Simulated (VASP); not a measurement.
# MoS2 in VASP: single point with PBEsol+D3(BJ)

Aim: the single point of MoS2 with PBEsol+D3(BJ).

Everything below comes from runs of VASP 6.6.1. Logs are shortened: lines on timing, memory, paths and dates and some standing lists are left out, and cuts for length are marked.

### Step 1. The cell of the first run

The cell holds a slab with vacuum, 3 atoms: a = 3.117 Å, b = 3.117 Å, c = 25.028 Å, α = 90.00°, β = 90.00°, γ = 120.00°.

### Step 2. Single point, PBEsol+D3(BJ)

The input, INCAR:

```
SYSTEM = MoS2
PREC = Accurate ; ENCUT = 400
EDIFF = 1E-6 ; ISMEAR = 0
SIGMA = 0.04 ; LREAL = .FALSE.
LASPH = .TRUE. ; NELM = 120
ALGO = Normal ; ISIF = 2
LWAVE = .FALSE. ; LCHARG = .FALSE.
LDIPOL = .TRUE. ; IDIPOL = 3
DIPOL = 0.5 0.5 0.622 ; GGA = PS
IVDW = 12 ; NBANDS = 20
GGA_COMPAT = .FALSE. ; NELMDL = -8
```

The input, KPOINTS:

```
regular mesh
0
G
  12 12 1
  0 0 0
```

The input, POSCAR:

```
MoS2
1.0
    3.1168847833      0.0000000000      0.0000000000
   -1.5584423917      2.6993014030      0.0000000000
    0.0000000000      0.0000000000     25.0276862197
S Mo
2 1
Direct
    0.6666666667      0.3333333333      0.5568696190
    0.6666666667      0.3333333333      0.6852085465
    0.3333333333      0.6666666667      0.6230668307
```

Potentials or basis: VASP PAW PBE potentials, release 64 (S, Mo_sv).

Command:

```sh
cat potpaw_PBE.64/S/POTCAR potpaw_PBE.64/Mo_sv/POTCAR > POTCAR
mpirun -np 1 vasp_std > vasp.out
```

OUTCAR:

```text
SYSTEM = MoS2
   PREC = Accurate
   ENCUT = 400
   EDIFF = 1E-6
   ISMEAR = 0
   LREAL = .FALSE.
   LASPH = .TRUE.
   NELM = 120
   ISIF = 2
   GGA = PS
   IVDW = 12
   NELMDL = -8
 IVDW          = 12

 ion  position               nearest neighbor table
   1  0.667  0.333  0.557-   3 2.45   3 2.45   3 2.45
   2  0.667  0.333  0.685-   3 2.38   3 2.38   3 2.38
   3  0.333  0.667  0.623-   2 2.38   2 2.38   2 2.38   1 2.45   1 2.45   1 2.45

  LATTYP: Found a hexagonal cell.
 ALAT       =     3.1168847833
 C/A-ratio  =     8.0297117025

  Lattice vectors:

 A1 = (   3.1168847833,   0.0000000000,   0.0000000000)
 A2 = (  -1.5584423917,   2.6993014030,   0.0000000000)
 A3 = (   0.0000000000,   0.0000000000,  25.0276862197)

Analysis of symmetry for initial positions (statically):
=====================================================================
 Subroutine PRICEL returns:
 Original cell was already a primitive cell.

 Routine SETGRP: Setting up the symmetry group for a
 hexagonal supercell.

 Subroutine GETGRP returns: Found  6 space group operations
 (whereof  6 operations were pure point group operations)
 out of a pool of 24 trial point group operations.

The static configuration has the point symmetry C_3v.

Analysis of symmetry for dynamics (positions and initial velocities):
=====================================================================
 Subroutine PRICEL returns:
 Original cell was already a primitive cell.

 Routine SETGRP: Setting up the symmetry group for a
 hexagonal supercell.

 Subroutine GETGRP returns: Found  6 space group operations
 (whereof  6 operations were pure point group operations)
 out of a pool of 24 trial point group operations.

The dynamic configuration has the point symmetry C_3v.

 Subroutine INISYM returns: Found  6 space group operations
 (whereof  6 operations are pure point group operations),
 and found     1 'primitive' translations

----------------------------------------------------------------------------------------

                                     Primitive cell

  volume of cell :     210.5682

  direct lattice vectors                    reciprocal lattice vectors
     3.116884783  0.000000000  0.000000000     0.320833162  0.185233112  0.000000000
    -1.558442392  2.699301403  0.000000000     0.000000000  0.370466225  0.000000000
     0.000000000  0.000000000 25.027686220     0.000000000  0.000000000  0.039955751

  length of vectors
     3.116884783  3.116884783 25.027686220     0.370466225  0.370466225  0.039955751

  position of ions in fractional coordinates (direct lattice)
     0.666666667  0.333333333  0.556869619
     0.666666667  0.333333333  0.685208547
     0.333333333  0.666666667  0.623066831

  ion indices of the primitive-cell ions
   primitive index   ion index
                 1           1
                 2           2
                 3           3

----------------------------------------------------------------------------------------

 KPOINTS: regular mesh

Automatic generation of k-mesh.
 Grid dimensions read from file:
 generate k-points for:   12   12    1

 Generating k-lattice:

  Cartesian coordinates                     Fractional coordinates (reciprocal lattice)
     0.026736097  0.015436093  0.000000000     0.083333333 -0.000000000  0.000000000
     0.000000000  0.030872185  0.000000000     0.000000000  0.083333333  0.000000000
     0.000000000  0.000000000  0.039955751     0.000000000  0.000000000  1.000000000

  Length of vectors
     0.030872185  0.030872185  0.039955751

  Shift w.r.t. Gamma in fractional coordinates (k-lattice)
     0.000000000  0.000000000  0.000000000

 Subroutine IBZKPT returns following result:
 ===========================================

 Found     19 irreducible k-points:

 Following reciprocal coordinates:
            Coordinates               Weight
  0.000000  0.000000  0.000000      1.000000
  0.083333  0.000000  0.000000      6.000000
  0.166667  0.000000  0.000000      6.000000
  0.250000  0.000000  0.000000      6.000000
  0.333333  0.000000  0.000000      6.000000
  0.416667 -0.000000  0.000000      6.000000
[... 11 lines left out ...]
  0.333333  0.250000  0.000000     12.000000
  0.333333  0.333333  0.000000      2.000000
   k-points           NKPTS =     19   k-points in BZ     NKDIM =     19   number of bands    NBANDS=     20
   number of dos      NEDOS =    301   number of ions     NIONS =      3
   total plane-waves  NPLWV =  67200
   dimension x,y,z NGX =    20 NGY =   20 NGZ =  168
   dimension x,y,z NGXF=    40 NGYF=   40 NGZF=  336
   ions per type =               2   1
   NGX,Y,Z   is equivalent  to a cutoff of  10.67, 10.67, 11.16 a.u.
   NGXF,Y,Z  is equivalent  to a cutoff of  21.33, 21.33, 22.32 a.u.
 SYSTEM =  MoS2
   PREC   = accura    normal or accurate (medium, high low for compatibility)
   ISTART =      0    job   : 0-new  1-cont  2-samecut
   ICHARG =      2    charge: 1-file 2-atom 10-const
   ISPIN  =      1    spin polarized calculation?
   LNONCOLLINEAR =      F non collinear calculations
   LSORBIT =      F    spin-orbit coupling
   LASPH  =      T    aspherical Exc in radial PAW
   ENCUT  =  400.0 eV  29.40 Ry    5.42 a.u.   5.08  5.08 40.81*2*pi/ulx,y,z
   NELM   =    120;   NELMIN=  2; NELMDL= -8     # of ELM steps
   EDIFF  = 0.1E-05   stopping-criterion for ELM
   LREAL  =      F    real-space projection
   EDIFFG = 0.1E-04   stopping-criterion for IOM
   NSW    =      0    number of steps for IOM
   IBRION =     -1    ionic relax: 0-MD 1-quasi-New 2-CG
   NFREE  =      0    steps in history (QN), initial steepest desc. (CG)
   ISIF   =      2    stress and relaxation
   ISYM   =      2    0-nonsym 1-usesym 2-fastsym
   POTIM  = 0.5000    time-step for ionic-motion
   TEBEG  =    0.0;   TEEND  =   0.0 temperature during run
   PSTRESS=    0.0 pullay stress
   NELECT =      26.0000    total number of electrons
   NUPDOWN=      -1.0000    fix difference up-down
   EMIN   =  10.00;   EMAX   =-10.00  energy-range for DOS
   EFERMI =   0.00;   METHOD = LEGACY
   ISMEAR =     0;   SIGMA  =   0.04  broadening in eV -4-tet -1-fermi 0-gaus
   EFERMI_NEDOS =   21; number of points for ismear=-14 and -15
   IALGO  =     38    algorithm
   IMIX   =      4    mixing-type and parameters
     AMIX     =   0.40;   BMIX     =  1.00
     AMIX_MAG =   1.60;   BMIX_MAG =  1.00
  volume/ion in A,a.u.               =      70.19       473.66
  Fermi-wavevector in a.u.,A,eV,Ry     =   0.815208  1.540519  9.041939  0.664564
  Thomas-Fermi vector in A             =   1.925254
   LORBIT       =      0    0 simple, 1 ext, 2 COOP (PROOUT), +10 PAW based schemes
   GGA     = PS    functional components
   LHFCALC =     F    Hartree Fock is set to
   AEXX    =    0.0000 exact exchange contribution
   IVDW    =    12    specifies the selected vdW correction
   LEPSILON=     F    determine dielectric tensor
   LRPA    =     F    only Hartree local field effects (RPA)
 non-spin polarized calculation
 Gauss-broadening in eV      SIGMA  =   0.04
  energy-cutoff  :      400.00
  volume of cell :      210.57
 maximum number of plane-waves:      3863
   NGX = 11   NGY = 11   NGZ = 81

 dipolmoment           0.000000      0.000000     -0.003747 electrons x Angstroem

 number of electron      26.0000001 magnetization

 dipolmoment           0.000000      0.000000      0.002914 electrons x Angstroem

 Free energy of the ion-electron system (eV)
  ---------------------------------------------------
  ext. energy  EPLUGINS =         0.00000000
  ---------------------------------------------------
  free energy    TOTEN  =       -23.35117902 eV

  energy without entropy =      -23.35117902  energy(sigma->0) =      -23.35117902

 E-fermi :  -2.3322     XC(G=0):  -3.1586

 val. band max:       -2.6416237183   @ k =   0.3333   0.3333   0.0000
 cond. band min:      -0.9109742721   @ k =   0.1667   0.1667   0.0000
 fundamental gap:      1.7306494462
 Fermi energy:        -2.3322419960

 k-point     1 :       0.0000    0.0000    0.0000
  band No.  band energies     occupation
      1     -63.3648      2.00000
      2     -37.5829      2.00000
      3     -37.2817      2.00000
      4     -37.2817      2.00000
      5     -16.8464      2.00000
      6     -15.6230      2.00000
[... 12 lines left out ...]
     19       2.9309      0.00000
     20       3.3706      0.00000

 k-point     2 :       0.0833    0.0000    0.0000
  band No.  band energies     occupation
      1     -63.3615      2.00000
      2     -37.5769      2.00000
      3     -37.3130      2.00000
      4     -37.2888      2.00000
      5     -16.7350      2.00000
      6     -15.5710      2.00000
[... 12 lines left out ...]
     19       3.0762      0.00000
     20       3.5309      0.00000

 k-point     3 :       0.1667    0.0000    0.0000
  band No.  band energies     occupation
      1     -63.3525      2.00000
      2     -37.5601      2.00000
      3     -37.3981      2.00000
      4     -37.3081      2.00000
      5     -16.4170      2.00000
      6     -15.4226      2.00000
[... 12 lines left out ...]
     19       3.4934      0.00000
     20       3.9620      0.00000

 k-point     4 :       0.2500    0.0000    0.0000
  band No.  band energies     occupation
      1     -63.3402      2.00000
      2     -37.5376      2.00000
      3     -37.5123      2.00000
      4     -37.3345      2.00000
      5     -15.9430      2.00000
      6     -15.2011      2.00000
[... 314 lines left out ...]
 k-point    18 :       0.3333    0.2500    0.0000
  band No.  band energies     occupation
      1     -63.3109      2.00000
      2     -37.6577      2.00000
      3     -37.5203      2.00000
      4     -37.4825      2.00000
      5     -14.6367      2.00000
      6     -14.4178      2.00000
[... 12 lines left out ...]
     19       5.5871      0.00000
     20       6.6843      0.00000

 k-point    19 :       0.3333    0.3333    0.0000
  band No.  band energies     occupation
      1     -63.3093      2.00000
      2     -37.6216      2.00000
      3     -37.5756      2.00000
      4     -37.4793      2.00000
      5     -14.5712      2.00000
      6     -14.3386      2.00000
[... 12 lines left out ...]
     19       4.8121      0.00000
     20       6.9830      0.00000

------------------------ aborting loop because EDIFF is reached ----------------------------------------

 vacuum level on the upper side and lower side of the slab       (xc-potential included)         0.022        -0.039

 Edisp (eV)   -0.74540

 E8    (eV) :    -0.4888

  FORCE on cell =-STRESS in cart. coord.  units (eV):
  Direction    XX          YY          ZZ          XY          YZ          ZX
  --------------------------------------------------------------------------------------
  -------------------------------------------------------------------------------------
  Total      -0.86072    -0.86072    -2.54003     0.00000     0.00000    -0.00000
  in kB      -6.54907    -6.54907   -19.32666     0.00000     0.00000    -0.00000
  external pressure =      -10.81 kB  Pullay stress =        0.00 kB

 VOLUME and BASIS-vectors are now :
 -----------------------------------------------------------------------------
  energy-cutoff  :      400.00
  volume of cell :      210.57
      direct lattice vectors                 reciprocal lattice vectors
     3.116884783  0.000000000  0.000000000     0.320833162  0.185233112  0.000000000
    -1.558442392  2.699301403  0.000000000     0.000000000  0.370466225  0.000000000
     0.000000000  0.000000000 25.027686220     0.000000000  0.000000000  0.039955751

 POSITION                                       TOTAL-FORCE (eV/Angst)
 -----------------------------------------------------------------------------------
      1.55844      0.89977     13.93716        -0.000000      0.000000      1.465763
      1.55844      0.89977     17.14918        -0.000000      0.000000      0.002357
     -0.00000      1.79953     15.59392         0.000000     -0.000000     -1.468119
 -----------------------------------------------------------------------------------
    total drift:                                0.000001     -0.000001     -0.000155

  FREE ENERGIE OF THE ION-ELECTRON SYSTEM (eV)
  ---------------------------------------------------
  free  energy   TOTEN  =       -24.0965839899 eV

  energy  without entropy=      -24.0965839899  energy(sigma->0) =      -24.09658399

 vacuum level on the upper side and lower side of the slab         3.235         3.173
```

It took 2.1 min on 1 thread of Intel Xeon (Emerald Rapids), shared host; peak memory 0.27 GiB.

Results:

```
Free energy                : -24.0966 eV
Largest force              : 1.468 eV/Å
Band gap on the k mesh     : 1.73 eV (least direct gap 1.97 eV)
Dispersion energy per atom : -0.248 eV
```

Forces on the atoms (eV/Å):
```
S    0.000  0.000  1.466
S    0.000  0.000  0.002
Mo   0.000  0.000 -1.468
```

Levels at points of the mesh, in eV from the valence-band top:
```
           k point  band 9  band 10  band 11  band 12  band 13  band 14  band 15  band 16  band 17  band 18
(0.00, 0.00, 0.00)   -2.42    -2.10    -1.22    -1.22    -0.30     2.82     2.82     3.17     3.17     5.41
(0.50, 0.00, 0.00)   -4.15    -3.05    -2.12    -0.72    -0.70     2.50     2.89     3.83     4.32     6.20
```

Caveat: the PAW data sets were made with another functional, which shifts forces and pressure a little.
